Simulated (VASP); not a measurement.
InP: relaxation of the atoms with PBEsol

InP, a slab with vacuum:

```xyz
6
Lattice="4.1565 0.0000 0.0000 0.0000 5.8782 0.0000 0.0000 0.0000 19.1565" Properties=species:S:1:pos:R:3 pbc="T T T"
In    2.0783    2.9391    7.5000
In    0.0000    0.0000    9.5783
In    2.0783    2.9391   11.6565
P     0.0000    4.4086    7.5000
P     2.0783    1.4695    9.5783
P     0.0000    4.4086   11.6565
```

- Program: VASP 6.6.1
- Task: relaxation of the atoms
- Functional: PBEsol
- Potentials or basis: VASP PAW PBE potentials, release 64 (In_d, P)
- Cutoff: 520 eV
- k mesh: 8 × 6 × 1
- Occupations: gaussian, width 0.05 eV
- Spin: no spin polarisation
- Dipole correction: yes
- Further INCAR settings: ALGO = Normal; EDIFF = 1e-06; IBRION = 2; EDIFFG = -0.02; NSW = 80

* Energy gained by relaxing: 190.1 meV/atom
* Ionic steps: 13
* Largest force after relaxing: 0.009 eV/Å
* Band gap on the k mesh: 0.54 eV (least direct gap 1.05 eV)

Forces in eV/Å, atoms in the order of the input:
```
In   0.000  0.001  0.000
In   0.000  0.005  0.000
In   0.000  0.001  0.000
P    0.000  0.001 -0.006
P    0.000 -0.009  0.000
P    0.000  0.001  0.006
```

Step by step:
```csv
step,energy change (eV),largest force (eV/Å),pressure (GPa)
1,0.0000,1.4237,-0.50
2,-0.3528,1.1507,-0.46
3,-0.7334,1.1484,-0.25
4,-1.0213,0.5722,-0.58
5,-1.0876,0.4078,-0.81
6,-1.1192,0.2563,-0.75
7,-1.1319,0.1732,-0.66
8,-1.1374,0.0934,-0.58
9,-1.1375,0.0918,-0.56
10,-1.1400,0.0340,-0.50
11,-1.1402,0.0210,-0.46
12,-1.1402,0.0231,-0.46
13,-1.1403,0.0085,-0.45
```

Final structure:
```
In P
1.0
     4.15650    0.00000    0.00000
     0.00000    5.87818    0.00000
     0.00000    0.00000   19.15650
In P
3 3
Direct
  0.50000 0.53528 0.41003
  0.00000 0.95688 0.50000
  0.50000 0.53528 0.58997
  0.00000 0.75374 0.37965
  0.50000 0.21509 0.50000
  0.00000 0.75374 0.62035
```

Levels at points of the mesh, in eV from the valence-band top:
```tsv
k point	band 23	band 24	band 25	band 26	band 27	band 28	band 29	band 30	band 31	band 32
(0.00, 0.00, 0.00)	-1.79	-0.79	-0.74	-0.61	0.00	1.21	1.90	2.53	2.85	3.75
(0.50, 0.00, 0.00)	-1.69	-1.67	-1.33	-1.25	-0.52	0.54	2.14	2.69	3.06	3.55
(0.00, 0.50, 0.00)	-1.05	-0.98	-0.79	-0.70	-0.34	1.31	1.88	2.41	3.27	3.66
(0.50, 0.50, 0.00)	-2.19	-2.12	-1.69	-0.55	-0.46	1.03	2.75	2.98	3.07	3.69
```

Wall time 33 min on 4 MPI ranks on Intel(R) Xeon(R) Platinum 8259CL CPU @ 2.50GHz (Skylake/Cascade Lake), on a shared host, peak memory 0.71 GiB a rank.

Caveat: semilocal functionals underestimate gaps, and a narrow one can read as zero; the PAW data sets were made with another functional, which shifts forces and pressure a little; spin-orbit coupling is left out, which moves the levels of the heavy elements.
